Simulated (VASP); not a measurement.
TeAs, 2 atoms in the cell. The structure is orthorhombic, space group Imm2 (No. 44). Conventional cell: a = 4.197 Å, b = 5.935 Å, c = 4.197 Å, α = 90.00°, β = 90.00°, γ = 90.00°. Within 3.5 Å of Te (site symmetry mm2) lie 6 As at 2.68 to 3.28 Å. Within 3.5 Å of As (site symmetry mm2) lie 6 Te at 2.68 to 3.28 Å.  This cell differs from its parent crystal: atom 2 (As) moved by (-0.300, -0.300) A along y and z.

- Program: VASP 6.6.1
- Task: single point
- Functional: PBEsol
- Potentials or basis: VASP PAW PBE potentials, release 64 (Te, As)
- Cutoff: 500 eV
- k mesh: 14 × 14 × 14
- Occupations: gaussian, width 0.15 eV
- Spin: no spin polarisation
- Dipole correction: no
- Further INCAR settings: ALGO = Normal; EDIFF = 1e-06; NBANDS = 12

Potentials or basis: VASP PAW PBE potentials, release 64 (Te, As).

Command:

```console
$ cat potpaw_PBE.64/Te/POTCAR potpaw_PBE.64/As/POTCAR > POTCAR
$ mpirun -np 1 vasp_std > vasp.out
```

Hardware: 1 thread of Intel Xeon 8259CL, with other jobs on the host.

Q: Estimate the wall time of this run.

A: Run time: 4.2 min on 1 thread of Intel Xeon 8259CL, on a shared host, peak memory 0.4 GiB. Counts: scf iterations 11, k points 428.
